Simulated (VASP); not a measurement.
# ScAl3 (Pm-3m) in VASP: a series of runs, part 2 of 2

VASP 6.6.1. Earlier steps stand in the parts before.

## 3. Single point, PBE (strained)

Contents of INCAR:

```
SYSTEM = ScAl3
ALGO = Normal ; EDIFF = 1E-6
ENCUT = 520 ; GGA = PE
ISIF = 2 ; ISMEAR = 0
LASPH = .True. ; LCHARG = .False.
LREAL = .False. ; LWAVE = .False.
NBANDS = 18 ; NELM = 60
PREC = Accurate ; SIGMA = 0.1
```

Contents of KPOINTS:

```
k-points
0
Gamma
  10 10 10
  0 0 0
```

Contents of POSCAR:

```
ScAl3
1.0
    3.9595720779      0.0000000000      0.0000000000
    0.0000000000      3.9595720779      0.0000000000
    0.0000000000      0.0000000000      3.9595720779
Sc Al
1 3
Direct
    0.0000000000      0.0000000000      0.0000000000
    0.5000000000      0.0000000000      0.5000000000
    0.0000000000      0.5000000000      0.5000000000
    0.5000000000      0.5000000000      0.0000000000
```

Potentials or basis: VASP PAW PBE potentials, release 64 (Sc_sv, Al).

Run with:

```sh
> cat potpaw_PBE.64/Sc_sv/POTCAR potpaw_PBE.64/Al/POTCAR > POTCAR
> mpirun -np 1 vasp_std > vasp.out
```

OUTCAR:

```text
SYSTEM = ScAl3
   EDIFF = 1E-6
   ENCUT = 520
   GGA = PE
   ISIF = 2
   ISMEAR = 0
   LASPH = .True.
   LREAL = .False.
   NELM = 60
   PREC = Accurate

 ion  position               nearest neighbor table
   1  0.000  0.000  0.000-   2 2.80   3 2.80   4 2.80   2 2.80   3 2.80   3 2.80   4 2.80   3 2.80
                             2 2.80   4 2.80   2 2.80   4 2.80
   2  0.500  0.000  0.500-   1 2.80   3 2.80   4 2.80   1 2.80   4 2.80   3 2.80   4 2.80   4 2.80
                             1 2.80   3 2.80   1 2.80   3 2.80
   3  0.000  0.500  0.500-   1 2.80   2 2.80   4 2.80   1 2.80   4 2.80   1 2.80   2 2.80   1 2.80
                             2 2.80   4 2.80   4 2.80   2 2.80
   4  0.500  0.500  0.000-   1 2.80   2 2.80   3 2.80   2 2.80   3 2.80   1 2.80   2 2.80   2 2.80
                             1 2.80   3 2.80   3 2.80   1 2.80

  LATTYP: Found a simple cubic cell.
 ALAT       =     3.9595720779

  Lattice vectors:

 A1 = (   3.9595720779,   0.0000000000,   0.0000000000)
 A2 = (   0.0000000000,   3.9595720779,   0.0000000000)
 A3 = (   0.0000000000,   0.0000000000,   3.9595720779)

Analysis of symmetry for initial positions (statically):
=====================================================================
 Subroutine PRICEL returns:
 Original cell was already a primitive cell.

 Routine SETGRP: Setting up the symmetry group for a
 simple cubic supercell.

 Subroutine GETGRP returns: Found 48 space group operations
 (whereof 48 operations were pure point group operations)
 out of a pool of 48 trial point group operations.

The static configuration has the point symmetry O_h .

Analysis of symmetry for dynamics (positions and initial velocities):
=====================================================================
 Subroutine PRICEL returns:
 Original cell was already a primitive cell.

 Routine SETGRP: Setting up the symmetry group for a
 simple cubic supercell.

 Subroutine GETGRP returns: Found 48 space group operations
 (whereof 48 operations were pure point group operations)
 out of a pool of 48 trial point group operations.

The dynamic configuration has the point symmetry O_h .

 Subroutine INISYM returns: Found 48 space group operations
 (whereof 48 operations are pure point group operations),
 and found     1 'primitive' translations

----------------------------------------------------------------------------------------

                                     Primitive cell

  volume of cell :      62.0790

  direct lattice vectors                    reciprocal lattice vectors
     3.959572078  0.000000000  0.000000000     0.252552544  0.000000000  0.000000000
     0.000000000  3.959572078  0.000000000     0.000000000  0.252552544  0.000000000
     0.000000000  0.000000000  3.959572078     0.000000000  0.000000000  0.252552544

  length of vectors
     3.959572078  3.959572078  3.959572078     0.252552544  0.252552544  0.252552544

  position of ions in fractional coordinates (direct lattice)
     0.000000000  0.000000000  0.000000000
     0.500000000  0.000000000  0.500000000
     0.000000000  0.500000000  0.500000000
     0.500000000  0.500000000  0.000000000

  ion indices of the primitive-cell ions
   primitive index   ion index
                 1           1
                 2           2
                 3           3
                 4           4

[... 25 lines left out ...]

 Following reciprocal coordinates:
            Coordinates               Weight
  0.000000  0.000000  0.000000      1.000000
  0.100000  0.000000  0.000000      6.000000
  0.200000  0.000000  0.000000      6.000000
  0.300000  0.000000  0.000000      6.000000
  0.400000  0.000000  0.000000      6.000000
  0.500000  0.000000  0.000000      3.000000
[... 16 lines left out ...]
  0.200000  0.100000  0.100000     24.000000
  0.300000  0.100000  0.100000     24.000000
 [... further k-points ...]
   k-points           NKPTS =     56   k-points in BZ     NKDIM =     56   number of bands    NBANDS=     18
   number of dos      NEDOS =    301   number of ions     NIONS =      4
   total plane-waves  NPLWV =  27000
   dimension x,y,z NGX =    30 NGY =   30 NGZ =   30
   dimension x,y,z NGXF=    60 NGYF=   60 NGZF=   60
   ions per type =               1   3
   NGX,Y,Z   is equivalent  to a cutoff of  12.60, 12.60, 12.60 a.u.
   NGXF,Y,Z  is equivalent  to a cutoff of  25.19, 25.19, 25.19 a.u.
 SYSTEM =  ScAl3
   PREC   = accura    normal or accurate (medium, high low for compatibility)
   ISTART =      0    job   : 0-new  1-cont  2-samecut
   ICHARG =      2    charge: 1-file 2-atom 10-const
   ISPIN  =      1    spin polarized calculation?
   LNONCOLLINEAR =      F non collinear calculations
   LSORBIT =      F    spin-orbit coupling
   LASPH  =      T    aspherical Exc in radial PAW
   ENCUT  =  520.0 eV  38.22 Ry    6.18 a.u.   7.36  7.36  7.36*2*pi/ulx,y,z
   NELM   =     60;   NELMIN=  2; NELMDL= -5     # of ELM steps
   EDIFF  = 0.1E-05   stopping-criterion for ELM
   LREAL  =      F    real-space projection
   EDIFFG = 0.1E-04   stopping-criterion for IOM
   NSW    =      0    number of steps for IOM
   IBRION =     -1    ionic relax: 0-MD 1-quasi-New 2-CG
   NFREE  =      0    steps in history (QN), initial steepest desc. (CG)
   ISIF   =      2    stress and relaxation
   ISYM   =      2    0-nonsym 1-usesym 2-fastsym
   POTIM  = 0.5000    time-step for ionic-motion
   TEBEG  =    0.0;   TEEND  =   0.0 temperature during run
   PSTRESS=    0.0 pullay stress
   NELECT =      20.0000    total number of electrons
   NUPDOWN=      -1.0000    fix difference up-down
   EMIN   =  10.00;   EMAX   =-10.00  energy-range for DOS
   EFERMI =   0.00;   METHOD = LEGACY
   ISMEAR =     0;   SIGMA  =   0.10  broadening in eV -4-tet -1-fermi 0-gaus
   EFERMI_NEDOS =   21; number of points for ismear=-14 and -15
   IALGO  =     38    algorithm
   IMIX   =      4    mixing-type and parameters
     AMIX     =   0.40;   BMIX     =  1.00
     AMIX_MAG =   1.60;   BMIX_MAG =  1.00
  volume/ion in A,a.u.               =      15.52       104.73
  Fermi-wavevector in a.u.,A,eV,Ry     =   1.122285  2.120812 17.136866  1.259524
  Thomas-Fermi vector in A             =   2.258944
   LORBIT       =      0    0 simple, 1 ext, 2 COOP (PROOUT), +10 PAW based schemes
   GGA     = PE    functional components
   LHFCALC =     F    Hartree Fock is set to
   AEXX    =    0.0000 exact exchange contribution
   IVDW    =     0    specifies the selected vdW correction
   LEPSILON=     F    determine dielectric tensor
   LRPA    =     F    only Hartree local field effects (RPA)
 non-spin polarized calculation
 Gauss-broadening in eV      SIGMA  =   0.10
  energy-cutoff  :      520.00
  volume of cell :       62.08
 maximum number of plane-waves:      1743
 NGX is ok and might be reduce to    30

 number of electron      20.0000004 magnetization

 Free energy of the ion-electron system (eV)
  ---------------------------------------------------
  ext. energy  EPLUGINS =         0.00000000
  ---------------------------------------------------
  free energy    TOTEN  =       -19.06029280 eV

  energy without entropy =      -19.05615995  energy(sigma->0) =      -19.05822637

 E-fermi :   8.1875     XC(G=0): -10.7930

 val. band max:        8.1601695773   @ k =   0.3000   0.0000   0.0000
 cond. band min:       8.1937188815   @ k =   0.5000   0.1000   0.1000
 fundamental gap:      0.0335493042
 Fermi energy:         8.1875433090

 k-point     1 :       0.0000    0.0000    0.0000
  band No.  band energies     occupation
      1     -40.4763      2.00000
      2     -19.2190      2.00000
      3     -19.2190      2.00000
      4     -19.2190      2.00000
      5      -2.3724      2.00000
      6       5.4176      2.00000
[... 481 lines left out ...]
      5      -1.3117      2.00000
      6       2.4105      2.00000
[... 10 lines left out ...]
     17      13.4506      0.00000
     18      14.3380      0.00000

 [... further k-points ...]
[... 5 lines left out ...]
  --------------------------------------------------------------------------------------
  -------------------------------------------------------------------------------------
  Total        4.5580119      4.5580119      4.5580119     -0.0000000     -0.0000000      0.0000000
  in kB      117.6362782    117.6362782    117.6362782     -0.0000000     -0.0000000      0.0000000
  external PRESSURE =     117.6362782 kB  Pullay stress =       0.0000000 kB

 VOLUME and BASIS-vectors are now :
 -----------------------------------------------------------------------------
  energy-cutoff  :      520.00
  volume of cell :       62.08
      direct lattice vectors                 reciprocal lattice vectors
     3.959572078  0.000000000  0.000000000     0.252552544  0.000000000  0.000000000
     0.000000000  3.959572078  0.000000000     0.000000000  0.252552544  0.000000000
     0.000000000  0.000000000  3.959572078     0.000000000  0.000000000  0.252552544

 POSITION                                       TOTAL-FORCE (eV/Angst)
 -----------------------------------------------------------------------------------
      0.00000      0.00000      0.00000         0.000000      0.000000      0.000000
      1.97979      0.00000      1.97979         0.000000      0.000000      0.000000
      0.00000      1.97979      1.97979         0.000000      0.000000      0.000000
      1.97979      1.97979      0.00000         0.000000      0.000000      0.000000
 -----------------------------------------------------------------------------------
    total drift:                               -0.000000     -0.000000      0.000000

  FREE ENERGIE OF THE ION-ELECTRON SYSTEM (eV)
  ---------------------------------------------------
  free  energy   TOTEN  =       -19.0602927994 eV

  energy  without entropy=      -19.0561599495  energy(sigma->0) =      -19.05822637
```

stdout:

```text
POSCAR found type information on POSCAR ScAl
 POSCAR found :  2 types and       4 ions
 scaLAPACK will be used
 LDA part: xc-table for (Slater+PW92), standard interpolation
 POSCAR, INCAR and KPOINTS ok, starting setup
 FFT: planning ... GRIDC
 FFT: planning ... GRID_SOFT
 FFT: planning ... GRID
 WAVECAR not read
 entering main loop
```

It took 58 s on 1 thread of AMD EPYC 7R13 (Zen 3), shared host; peak memory 0.17 GiB.

Results:

```
Free energy            : -19.0603 eV
Pressure               : 11.8 GPa
Band gap on the k mesh : zero (bands 10 and 11 overlap by 4.19 eV)
```

Levels at points of the mesh, in eV from the Fermi level:
| k point | band 6 | band 7 | band 8 | band 9 | band 10 | band 11 | band 12 | band 13 | band 14 | band 15 |
| --- | --- | --- | --- | --- | --- | --- | --- | --- | --- | --- |
| (0.00, 0.00, 0.00) | -2.77 | -2.77 | -1.88 | -1.88 | -1.88 | 1.22 | 1.33 | 1.33 | 1.33 | 5.57 |
| (0.50, 0.00, 0.00) | -7.68 | -1.89 | -1.89 | -1.70 | 1.13 | 1.13 | 1.34 | 1.41 | 1.73 | 2.40 |
| (0.50, 0.50, 0.00) | -5.80 | -5.80 | -4.61 | -0.63 | -0.63 | 1.20 | 1.46 | 2.28 | 2.75 | 3.76 |
| (0.50, 0.50, 0.50) | -4.98 | -4.98 | -4.85 | -3.06 | -3.06 | -3.06 | 1.19 | 2.86 | 2.86 | 4.51 |

Caveat: the cell differs from its parent crystal (strained); the cell stands under pressure.

## 4. Single point, PBE (strained)

Contents of INCAR:

```
PREC = Accurate ; ENCUT = 520
EDIFF = 1E-6 ; ISMEAR = 0
SIGMA = 0.1 ; LREAL = F
LASPH = T ; NELM = 80
ALGO = Normal ; ISIF = 2
LWAVE = F ; LCHARG = T
GGA = PE ; LELF = T
LVHAR = T ; NBANDS = 18
```

Contents of KPOINTS:

```
regular mesh
0
Gamma
  10 10 10
```

Contents of POSCAR:

```
ScAl3
1.0
    4.1218171207      0.0000000000      0.0000000000
    0.0000000000      4.1218171207      0.0000000000
    0.0000000000      0.0000000000      4.1218171207
Sc Al
1 3
Direct
    0.0000000000      0.0000000000      0.0000000000
    0.5000000000      0.0000000000      0.5000000000
    0.0000000000      0.5000000000      0.5000000000
    0.5000000000      0.5000000000      0.0000000000
```

Run with:

```sh
> cat potpaw_PBE.64/Sc_sv/POTCAR potpaw_PBE.64/Al/POTCAR > POTCAR
> mpirun -np 1 vasp_std > vasp.out
```

Wall time 66 s (1 thread of AMD EPYC 7R13 (Zen 3), shared host); peak memory 0.17 GiB.

Results (log left out):

```
Free energy            : -19.2982 eV
Pressure               : -1.0 GPa
Band gap on the k mesh : zero (bands 10 and 11 overlap by 3.72 eV)
```

Levels at points of the mesh, in eV from the Fermi level:
```tsv
k point	band 8	band 9	band 10	band 11	band 12	band 13
(0.00, 0.00, 0.00)	-1.82	-1.82	-1.82	1.25	1.28	1.28
(0.50, 0.00, 0.00)	-1.69	-1.44	0.71	0.95	0.95	1.34
(0.50, 0.50, 0.00)	-4.31	-0.53	-0.53	1.18	1.33	2.02
(0.50, 0.50, 0.50)	-4.40	-2.95	-2.95	-2.95	0.89	2.54
```

Caveat: the cell differs from its parent crystal (strained).

## 5. Summary

| cell | gap on the mesh (eV) | pressure (GPa) |
| --- | --- | --- |
| a = 3.929 Å, 4 atoms | none | 15.0 |
| a = 3.960 Å, 4 atoms | none | 11.8 |
| a = 4.122 Å, 4 atoms | none | -1.0 |

Alike in all rows: task single point; level PBE; potentials or basis VASP PAW PBE potentials, release 64 (Sc_sv, Al); no spin polarisation; k mesh 10 × 10 × 10; cutoff (eV) 520; smearing gaussian 0.1 eV.

Caveats: the cell stands under pressure (at least some runs).

Total energies depend on the potentials used, so only differences within one code and one set of settings carry meaning.

The gap in the log of VASP goes by the Fermi energy; the results here count the filled bands.